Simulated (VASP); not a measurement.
Wanted: the native input for a VASP 6.6.1 run.

- Task: single point
- Functional: LDA
- Potentials or basis: VASP PAW LDA potentials, release 64 (Re)
- Cutoff: 520 eV
- k mesh: 12 × 12 × 12
- Occupations: fermi-dirac, width 0.08 eV
- Spin: no spin polarisation
- Dipole correction: no
- Further INCAR settings: ALGO = Normal; EDIFF = 1e-07; NBANDS = 10

The structure of Re lies in POSCAR:

```
Re
1.0
    2.5803325610      0.0000000000      0.0000000000
    0.0000000000      2.5803325610      0.0000000000
    0.0000000000      0.0000000000      2.5803325610
Re
1
Direct
    0.0000000000      0.0000000000      0.0000000000
```

This isn't the form of Re at room conditions, which is hcp.

The input as run:

INCAR

```
PREC = Accurate
ENCUT = 520
EDIFF = 1E-7
ISMEAR = -1
SIGMA = 0.08
LREAL = False
LASPH = True
NELM = 80
ALGO = Normal
ISIF = 2
LWAVE = False
LCHARG = False
GGA = CA
NBANDS = 10
```

KPOINTS

```
Automatic mesh
0
Gamma
  12 12 12
```

Potentials or basis: VASP PAW LDA potentials, release 64 (Re).

The run is started by

```bash
$ cat potpaw_LDA.64/Re/POTCAR > POTCAR
$ mpirun -np 1 vasp_std > vasp.out
```

Results of the run:

| Quantity | Value |
| --- | --- |
| Pressure | -12.7 GPa |
| Band gap on the k mesh | zero (an odd number of electrons rules out a gap without spin polarisation) |

Caveat: the cell stands under tension; spin-orbit coupling is left out, which moves the levels of the heavy elements.

Wall time 11 s on 1 thread of Intel Xeon 8259CL, with other jobs on the host, peak memory 0.13 GiB.
